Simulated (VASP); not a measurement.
Wanted: the native input for a VASP 6.6.1 run.

```
Task                   : single point
Functional             : LDA
Potentials or basis    : VASP PAW LDA potentials, release 64 (Ca_sv, Pb_d, F)
Cutoff                 : 520 eV
k mesh                 : 5 × 5 × 5
Occupations            : fermi-dirac, width 0.05 eV
Spin                   : no spin polarisation
Dipole correction      : no
Further INCAR settings : ALGO = Normal; EDIFF = 1e-06; NBANDS = 43
```

The structure of CaPbF6 lies in POSCAR:

```
CaPbF6
1.0
    0.0000000000      4.2453408632      4.2453408632
    4.2453408632      0.0000000000      4.2453408632
    4.2453408632      4.2453408632      0.0000000000
Ca Pb F
1 1 6
Direct
    0.5000000000      0.5000000000      0.5000000000
    0.0000000000      0.0000000000      0.0000000000
    0.7582042596      0.2417957404      0.2417957404
    0.2417957404      0.7582042596      0.2417957404
    0.2417957404      0.7582042596      0.7582042596
    0.7582042596      0.2417957404      0.7582042596
    0.2417957404      0.2417957404      0.7582042596
    0.7582042596      0.7582042596      0.2417957404
```

The input as run:

INCAR

```
SYSTEM = CaPbF6
ALGO = Normal ; EDIFF = 1E-6
ENCUT = 520 ; GGA = CA
ISIF = 2 ; ISMEAR = -1
LASPH = .TRUE. ; LCHARG = .TRUE.
LELF = .TRUE. ; LREAL = .FALSE.
LVHAR = .TRUE. ; LWAVE = .FALSE.
NBANDS = 43 ; NELM = 80
PREC = Accurate ; SIGMA = 0.05
```

KPOINTS

```
k-points
0
G
  5 5 5
  0 0 0
```

Potentials or basis: VASP PAW LDA potentials, release 64 (Ca_sv, Pb_d, F).

Command:

```bash
$ cat potpaw_LDA.64/Ca_sv/POTCAR potpaw_LDA.64/Pb_d/POTCAR potpaw_LDA.64/F/POTCAR > POTCAR
$ mpirun -np 1 vasp_std > vasp.out
```

Results of the run:

| Item | Value |
| --- | --- |
| Pressure | 0.4 GPa |
| Largest force | 0.039 eV/Å |
| Band gap on the k mesh | 3.88 eV |

Caveat: spin-orbit coupling is left out, which moves the levels of the heavy elements; an odd mesh through Γ misses points on the zone boundary, where band edges can lie.

It took 2.8 min on 1 thread of Oxide Virtual Turin-like Processor (shared host), peak memory 0.25 GiB.
